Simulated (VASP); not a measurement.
Wanted: the native input for a VASP 6.6.1 run.

| Property | Result |
| --- | --- |
| Task | single point |
| Functional | r2SCAN |
| Dispersion | rVV10 |
| Potentials or basis | VASP PAW PBE potentials, release 64 (Al, B, H) |
| Cutoff | 520 eV |
| k mesh | 8 × 8 × 6 |
| Occupations | fermi-dirac, width 0.03 eV |
| Spin | no spin polarisation |
| Dipole correction | no |
| Further INCAR settings | ALGO = Normal; EDIFF = 1e-06; NBANDS = 16 |

The system is AlBH6.

```
Al B H
1.0
     4.04972    0.05276   -0.04059
     1.98087    3.53314    0.07354
     0.00666    2.24278    3.63008
Al B H
1 1 6
Cartesian
  0.0000 0.0000 0.0000
  2.0282 1.1478 1.7947
  4.6419 3.7494 1.0404
  1.3953 2.0793 2.6226
  3.5123 3.6275 2.6420
  2.5250 2.2012 1.0210
  0.8739 1.0901 1.0091
  5.1633 4.7386 2.6539
```

The input as run:

POSCAR

```
AlBH6
1.0
    4.0497178324      0.0527646415     -0.0405867826
    1.9808720182      3.5331436159      0.0735388530
    0.0066569753      2.2427798184      3.6300757837
Al B H
1 1 6
Direct
    0.0000000000      0.0000000000      0.0000000000
    0.5000000000      0.0000000000      0.5000000000
    0.7179222009      0.8747162690      0.2769079945
    0.2820777991      0.1252837310      0.7230920055
    0.5927617444      0.5588143236      0.7231286820
    0.4072382556      0.4411856764      0.2768713180
    0.1515546408      0.1304010248      0.2770440578
    0.8484453592      0.8695989752      0.7229559422
```

INCAR.step1

```
SYSTEM = AlBH6
PREC = Accurate ; ENCUT = 520
ISMEAR = -1 ; SIGMA = 0.03
LREAL = .False. ; LASPH = .True.
NELM = 100 ; NBANDS = 16
GGA = PE ; ALGO = Normal
EDIFF = 1E-4 ; LWAVE = .True.
LCHARG = .False.
```

INCAR.step2

```
SYSTEM = AlBH6
PREC = Accurate ; ENCUT = 520
EDIFF = 1E-6 ; ISMEAR = -1
SIGMA = 0.03 ; LREAL = .False.
LASPH = .True. ; NELM = 100
ALGO = Normal ; ISIF = 2
LWAVE = .False. ; LCHARG = .False.
METAGGA = R2SCAN ; LMIXTAU = .True.
LUSE_VDW = .True. ; IVDW_NL = 2
BPARAM = 11.95 ; CPARAM = 0.0093
NBANDS = 16 ; ISTART = 1
```

KPOINTS

```
regular mesh
0
Gamma
  8 8 6
  0 0 0
```

Potentials or basis: VASP PAW PBE potentials, release 64 (Al, B, H).

Run with:

```sh
$ cat potpaw_PBE.64/Al/POTCAR potpaw_PBE.64/B/POTCAR potpaw_PBE.64/H/POTCAR > POTCAR
$ cp INCAR.step1 INCAR
$ mpirun -np 1 vasp_std > vasp.out
$ cp INCAR.step2 INCAR
$ mpirun -np 1 vasp_std > vasp.out
```

Results of the run:

| Property | Result |
| --- | --- |
| Pressure | -0.4 GPa |
| Largest force | 0.012 eV/Å |
| Band gap on the k mesh | 0.33 eV (least direct gap 0.38 eV) |

Caveat: the PAW data sets were made with another functional, which shifts forces and pressure a little.

It took 8.9 min on 1 thread of Intel(R) Xeon(R) 6975P-C (Granite Rapids), on a shared host, peak memory 0.39 GiB.
